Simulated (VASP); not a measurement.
# MgH20Cl2O10 in VASP: notebook

The runs below take MgH20Cl2O10 through single point, with PBE.

Everything below comes from runs of VASP 6.6.1. Logs are shortened: lines on timing, memory, paths and dates and some standing lists are left out, and cuts for length are marked.

### 1 The cell of the first run

The cell holds a disordered packing, 33 atoms: a = 7.384 Å, b = 7.384 Å, c = 7.384 Å, α = 90.00°, β = 90.00°, γ = 90.00°.

### 2 Single point, PBE

File INCAR:

```
SYSTEM = MgH20Cl2O10
PREC = Accurate
ENCUT = 520
EDIFF = 1E-6
ISMEAR = -1
SIGMA = 0.02
LREAL = Auto
LASPH = .True.
NELM = 120
ALGO = Normal
ISIF = 2
LWAVE = .False.
LCHARG = .False.
GGA = PE
NBANDS = 70
GGA_COMPAT = .False.
```

File KPOINTS:

```
Automatic mesh
0
Gamma
  1 1 1
  0 0 0
```

File POSCAR:

```
MgH20Cl2O10
1.0
    7.3839930000      0.0000000000      0.0000000000
    0.0000000000      7.3839930000      0.0000000000
    0.0000000000      0.0000000000      7.3839930000
O H Mg Cl
10 20 1 2
Direct
    0.4504473393      0.6050926646      0.0947725709
    1.0637604884      0.1771805580      0.5338033229
    0.3532235201      0.7922949006      0.7866610924
    0.1863625819      0.3047538100      0.2469124768
    0.8740934614      0.5865661032      0.3360512395
    0.2293474547      0.2128658573      0.8721703826
    0.5173623539      0.4435946784      0.8289146536
    0.5820698909      0.1227926408      0.6398435101
    0.2510701188      0.8040229724      0.3343854741
    0.5815146358      0.1642607191      0.1137866734
    0.4092501171      0.6879746500      0.0012865668
    0.4211136170      0.6716691091      0.2095749549
    0.9739716709      0.0873646549      0.6008943941
    1.0080182904      0.2919152280      0.5255557528
    0.2252846123      0.8096703234      0.7541448103
    0.3886785917      0.6790363967      0.7186355675
    0.0780607457      0.3304445169      0.1705987533
    0.1373105310      0.2032910920      0.3209374657
    0.8330858385      0.6107671012      0.2130689994
    0.8690826224      0.6913738949      0.4074624664
    0.1048077917      0.2307423639      0.9018968463
    0.2118230610      0.2167526432      0.7402769748
    0.6502173011      0.4877442327      0.8511248589
    0.5501765779      0.3349271864      0.7442450176
    0.5151819618      0.0131365238      0.6944616551
    0.7045375043      0.0775190334      0.6670780972
    0.2724000415      0.8264904910      0.4565551457
    0.1327059763      0.7383132676      0.3198946695
    0.7078961207      0.2060131964      0.0748781858
    0.5950845295      0.0854009477      0.2153712768
    0.3874868245      0.3421590459      0.0504198745
    0.8936492762      0.8569076379      0.6642747359
    0.8770051651      0.3782777151      0.9521677499
```

Potentials or basis: VASP PAW PBE potentials, release 64 (O, H, Mg, Cl).

Started as:

```console
cat potpaw_PBE.64/O/POTCAR potpaw_PBE.64/H/POTCAR potpaw_PBE.64/Mg/POTCAR potpaw_PBE.64/Cl/POTCAR > POTCAR
mpirun -np 1 vasp_gam > vasp.out
```

OUTCAR:

```text
SYSTEM = MgH20Cl2O10
   PREC = Accurate
   ENCUT = 520
   EDIFF = 1E-6
   ISMEAR = -1
   LREAL = Auto
   LASPH = .True.
   NELM = 120
   ISIF = 2
   GGA = PE

 ion  position               nearest neighbor table
   1  0.450  0.605  0.095-  11 0.97  12 1.00  31 2.02
   2  0.064  0.177  0.534-  14 0.94  13 1.06
   3  0.353  0.792  0.787-  15 0.98  16 1.01
   4  0.186  0.305  0.247-  18 1.00  17 1.00  31 2.09
   5  0.874  0.587  0.336-  20 0.94  19 0.97
   6  0.229  0.213  0.872-  21 0.95  22 0.98  31 2.00
   7  0.517  0.444  0.829-  24 1.05  23 1.05  31 2.04
   8  0.582  0.123  0.640-  26 0.98  25 1.03
   9  0.251  0.804  0.334-  27 0.93  28 1.01
  10  0.582  0.164  0.114-  30 0.95  29 1.02  31 2.00
  11  0.409  0.688  0.001-   1 0.97
  12  0.421  0.672  0.210-   1 1.00
  13  0.974  0.087  0.601-   2 1.06
  14  0.008  0.292  0.526-   2 0.94
  15  0.225  0.810  0.754-   3 0.98
  16  0.389  0.679  0.719-   3 1.01
[... 12 lines left out ...]
  29  0.708  0.206  0.075-  10 1.02
  30  0.595  0.085  0.215-  10 0.95
  31  0.387  0.342  0.050-  10 2.00   6 2.00   1 2.02   7 2.04   4 2.09
  32  0.894  0.857  0.664-
  33  0.877  0.378  0.952-

  LATTYP: Found a simple cubic cell.
 ALAT       =     7.3839930000

  Lattice vectors:

 A1 = (   7.3839930000,   0.0000000000,   0.0000000000)
 A2 = (   0.0000000000,   7.3839930000,   0.0000000000)
 A3 = (   0.0000000000,   0.0000000000,   7.3839930000)

Analysis of symmetry for initial positions (statically):
=====================================================================
 Subroutine PRICEL returns:
 Original cell was already a primitive cell.

 Routine SETGRP: Setting up the symmetry group for a
 simple cubic supercell.

 Subroutine GETGRP returns: Found  1 space group operations
 (whereof  1 operations were pure point group operations)
 out of a pool of 48 trial point group operations.

The static configuration has the point symmetry C_1 .

Analysis of symmetry for dynamics (positions and initial velocities):
=====================================================================
 Subroutine PRICEL returns:
 Original cell was already a primitive cell.

 Routine SETGRP: Setting up the symmetry group for a
 simple cubic supercell.

 Subroutine GETGRP returns: Found  1 space group operations
 (whereof  1 operations were pure point group operations)
 out of a pool of 48 trial point group operations.

The dynamic configuration has the point symmetry C_1 .

 Subroutine INISYM returns: Found  1 space group operations
 (whereof  1 operations are pure point group operations),
 and found     1 'primitive' translations

----------------------------------------------------------------------------------------

                                     Primitive cell

  volume of cell :     402.6001

  direct lattice vectors                    reciprocal lattice vectors
     7.383993000  0.000000000  0.000000000     0.135428081  0.000000000  0.000000000
     0.000000000  7.383993000  0.000000000     0.000000000  0.135428081  0.000000000
     0.000000000  0.000000000  7.383993000     0.000000000  0.000000000  0.135428081

  length of vectors
     7.383993000  7.383993000  7.383993000     0.135428081  0.135428081  0.135428081

  position of ions in fractional coordinates (direct lattice)
     0.450447339  0.605092665  0.094772571
     0.063760488  0.177180558  0.533803323
     0.353223520  0.792294901  0.786661092
     0.186362582  0.304753810  0.246912477
     0.874093461  0.586566103  0.336051240
     0.229347455  0.212865857  0.872170383
[... 25 lines left out ...]
     0.893649276  0.856907638  0.664274736
     0.877005165  0.378277715  0.952167750

  ion indices of the primitive-cell ions
   primitive index   ion index
                 1           1
                 2           2
                 3           3
                 4           4
                 5           5
                 6           6
[... 25 lines left out ...]
                32          32
                33          33

----------------------------------------------------------------------------------------

 KPOINTS: Automatic mesh

Automatic generation of k-mesh.
 Grid dimensions read from file:
 generate k-points for:    1    1    1

 Generating k-lattice:

  Cartesian coordinates                     Fractional coordinates (reciprocal lattice)
     0.135428081  0.000000000  0.000000000     1.000000000  0.000000000  0.000000000
     0.000000000  0.135428081  0.000000000     0.000000000  1.000000000  0.000000000
     0.000000000  0.000000000  0.135428081     0.000000000  0.000000000  1.000000000

  Length of vectors
     0.135428081  0.135428081  0.135428081

  Shift w.r.t. Gamma in fractional coordinates (k-lattice)
     0.000000000  0.000000000  0.000000000

 Subroutine IBZKPT returns following result:
 ===========================================

 Found      1 irreducible k-points:

 Following reciprocal coordinates:
            Coordinates               Weight
  0.000000  0.000000  0.000000      1.000000
   k-points           NKPTS =      1   k-points in BZ     NKDIM =      1   number of bands    NBANDS=     70
   number of dos      NEDOS =    301   number of ions     NIONS =     33
   total plane-waves  NPLWV = 175616
   dimension x,y,z NGX =    56 NGY =   56 NGZ =   56
   dimension x,y,z NGXF=   112 NGYF=  112 NGZF=  112
   ions per type =              10  20   1   2
   NGX,Y,Z   is equivalent  to a cutoff of  12.61, 12.61, 12.61 a.u.
   NGXF,Y,Z  is equivalent  to a cutoff of  25.22, 25.22, 25.22 a.u.
 SYSTEM =  MgH20Cl2O10
   PREC   = accura    normal or accurate (medium, high low for compatibility)
   ISTART =      0    job   : 0-new  1-cont  2-samecut
   ICHARG =      2    charge: 1-file 2-atom 10-const
   ISPIN  =      1    spin polarized calculation?
   LNONCOLLINEAR =      F non collinear calculations
   LSORBIT =      F    spin-orbit coupling
   LASPH  =      T    aspherical Exc in radial PAW
   ENCUT  =  520.0 eV  38.22 Ry    6.18 a.u.  13.73 13.73 13.73*2*pi/ulx,y,z
   NELM   =    120;   NELMIN=  2; NELMDL= -5     # of ELM steps
   EDIFF  = 0.1E-05   stopping-criterion for ELM
   LREAL  =      T    real-space projection
   EDIFFG = 0.1E-04   stopping-criterion for IOM
   NSW    =      0    number of steps for IOM
   IBRION =     -1    ionic relax: 0-MD 1-quasi-New 2-CG
   NFREE  =      0    steps in history (QN), initial steepest desc. (CG)
   ISIF   =      2    stress and relaxation
   ISYM   =      2    0-nonsym 1-usesym 2-fastsym
   POTIM  = 0.5000    time-step for ionic-motion
   TEBEG  =    0.0;   TEEND  =   0.0 temperature during run
   PSTRESS=    0.0 pullay stress
   NELECT =      96.0000    total number of electrons
   NUPDOWN=      -1.0000    fix difference up-down
   EMIN   =  10.00;   EMAX   =-10.00  energy-range for DOS
   EFERMI =   0.00;   METHOD = LEGACY
   ISMEAR =    -1;   SIGMA  =   0.02  broadening in eV -4-tet -1-fermi 0-gaus
   EFERMI_NEDOS =   21; number of points for ismear=-14 and -15
   IALGO  =     38    algorithm
   IMIX   =      4    mixing-type and parameters
     AMIX     =   0.40;   BMIX     =  1.00
     AMIX_MAG =   1.60;   BMIX_MAG =  1.00
  volume/ion in A,a.u.               =      12.20        82.33
  Fermi-wavevector in a.u.,A,eV,Ry     =   1.015174  1.918401 14.021878  1.030579
  Thomas-Fermi vector in A             =   2.148445
   LORBIT       =      0    0 simple, 1 ext, 2 COOP (PROOUT), +10 PAW based schemes
   GGA     = PE    functional components
   LHFCALC =     F    Hartree Fock is set to
   AEXX    =    0.0000 exact exchange contribution
   IVDW    =     0    specifies the selected vdW correction
   LEPSILON=     F    determine dielectric tensor
   LRPA    =     F    only Hartree local field effects (RPA)
 non-spin polarized calculation
  energy-cutoff  :      520.00
  volume of cell :      402.60
 maximum number of plane-waves:      5414
 NGX is ok and might be reduce to    54

 number of electron      95.9999999 magnetization

 Free energy of the ion-electron system (eV)
  ---------------------------------------------------
  ext. energy  EPLUGINS =         0.00000000
  ---------------------------------------------------
  free energy    TOTEN  =      -156.26757612 eV

  energy without entropy =     -156.26757612  energy(sigma->0) =     -156.26757612

 E-fermi :  -2.2772     XC(G=0):  -6.6947

 val. band max:       -2.8019404948   @ k =   0.0000   0.0000   0.0000
 cond. band min:       1.3399506009   @ k =   0.0000   0.0000   0.0000
 fundamental gap:      4.1418910957
 Fermi energy:        -2.2771972182

 k-point     1 :       0.0000    0.0000    0.0000
  band No.  band energies     occupation
      1     -22.7137      2.00000
      2     -22.5936      2.00000
      3     -22.4951      2.00000
      4     -22.2419      2.00000
      5     -22.0794      2.00000
      6     -22.0001      2.00000
[... 52 lines left out ...]
     59       5.8496      0.00000
     60       6.1172      0.00000
 [bands above 60 left out]

------------------------ aborting loop because EDIFF is reached ----------------------------------------

  FORCE on cell =-STRESS in cart. coord.  units (eV):
  Direction    XX          YY          ZZ          XY          YZ          ZX
  --------------------------------------------------------------------------------------
  -------------------------------------------------------------------------------------
  Total        1.5448171      0.6719364      6.1876851     -3.9903746      1.0869949     -0.9865772
  in kB        6.1477163      2.6740215     24.6243604    -15.8799972      4.3257781     -3.9261583
  external PRESSURE =      11.1486994 kB  Pullay stress =       0.0000000 kB

 VOLUME and BASIS-vectors are now :
 -----------------------------------------------------------------------------
  energy-cutoff  :      520.00
  volume of cell :      402.60
      direct lattice vectors                 reciprocal lattice vectors
     7.383993000  0.000000000  0.000000000     0.135428081  0.000000000  0.000000000
     0.000000000  7.383993000  0.000000000     0.000000000  0.135428081  0.000000000
     0.000000000  0.000000000  7.383993000     0.000000000  0.000000000  0.135428081

 POSITION                                       TOTAL-FORCE (eV/Angst)
 -----------------------------------------------------------------------------------
      3.32610      4.46800      0.69980        -0.108472      0.293358      2.239222
      0.47081      1.30830      3.94160        -0.028999     -1.877800      1.052377
      2.60820      5.85030      5.80870         0.193610     -0.929182     -1.068695
      1.37610      2.25030      1.82320        -0.143718      0.065537     -1.353632
      6.45430      4.33120      2.48140         0.538487     -2.008953     -1.346236
      1.69350      1.57180      6.44010         1.109109     -0.379597     -0.521810
[... 25 lines left out ...]
      6.59870      6.32740      4.90500         0.137121     -0.251462      0.258558
      6.47580      2.79320      7.03080         0.462579      0.001084      0.356912
 -----------------------------------------------------------------------------------
    total drift:                                0.003620     -0.010563     -0.009605

  FREE ENERGIE OF THE ION-ELECTRON SYSTEM (eV)
  ---------------------------------------------------
  free  energy   TOTEN  =      -156.2675761155 eV

  energy  without entropy=     -156.2675761155  energy(sigma->0) =     -156.26757612
```

Run time: 1.8 min. Hardware: 1 thread of Intel Xeon (Emerald Rapids), shared host; peak memory 0.4 GiB.

Results:

* Free energy: -156.2676 eV
* Pressure: 1.1 GPa
* Largest force: 3.289 eV/Å
* Band gap on the k mesh: 4.14 eV

Forces on the atoms (eV/Å):
```
O   -0.108  0.293  2.239
O   -0.029 -1.878  1.052
O    0.194 -0.929 -1.069
O   -0.144  0.066 -1.354
O    0.538 -2.009 -1.346
O    1.109 -0.380 -0.522
O    2.365 -0.937 -2.084
O   -1.058 -1.451  0.875
O   -0.829 -0.907 -2.745
O    0.653  0.512 -0.565
H   -0.193  0.504 -0.894
H   -0.276 -0.292 -0.434
H    1.084  0.468 -0.962
H   -0.908  1.599 -0.010
H   -0.214  0.122  0.280
H   -0.099  0.837  0.863
H    0.033  0.433  0.172
H    0.593 -0.008  0.561
H   -0.064  0.034  0.084
H   -0.438  2.025  1.433
H   -1.757  0.180  0.865
H    0.510 -0.158 -0.594
H   -1.841 -0.522  0.022
H   -0.694  0.749  0.655
H    0.342  1.531 -0.684
H    0.320  0.022 -0.211
H   -0.011  0.417  2.290
H    0.944  0.435  0.506
H   -0.686 -0.005  0.049
H   -0.029 -0.452  0.764
Mg   0.092 -0.050  0.149
Cl   0.137 -0.251  0.259
Cl   0.463  0.001  0.357
```

Caveat: the k points lie up to 0.85 Å⁻¹ apart; the atoms stand as in a frame of molecular dynamics.

(Continued in part 2 of 2.)
